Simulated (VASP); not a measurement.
Input of a VASP 6.6.1 run:

The input INCAR:

```
PREC = Accurate ; ENCUT = 500
EDIFF = 1E-6 ; ISMEAR = -1
SIGMA = 0.1 ; LREAL = False
LASPH = True ; NELM = 120
ALGO = Normal ; ISIF = 2
LWAVE = False ; LCHARG = False
GGA = RP ; NBANDS = 19
GGA_COMPAT = False
```

The input KPOINTS:

```
regular mesh
0
Gamma
  10 10 10
```

Contents of POSCAR:

```
Zr
1.0
    0.0000000000      3.2280789773      3.2280789773
    3.2280789773      0.0000000000      3.2280789773
    3.2280789773      3.2280789773      0.0000000000
Zr
2
Direct
    0.1250000000      0.1250000000      0.1250000000
    0.8750000000      0.8750000000      0.8750000000
```

Potentials or basis: VASP PAW PBE potentials, release 64 (Zr_sv).

Launch:

```console
$ cat potpaw_PBE.64/Zr_sv/POTCAR > POTCAR
$ mpirun -np 1 vasp_std > vasp.out
```

Question: Estimate the band gap on the k mesh.

Answer: Zero (bands 12 and 13 overlap by 0.15 eV).

Question: Predict the pressure.

Answer: -1.0 GPa.

Caveat: the PAW data sets were made with another functional, which shifts forces and pressure a little.

The RPBE single point behind this (2 atoms in its input) took 82 s on one MPI rank of Intel Xeon 8481C. The host was shared, so the time is rough.
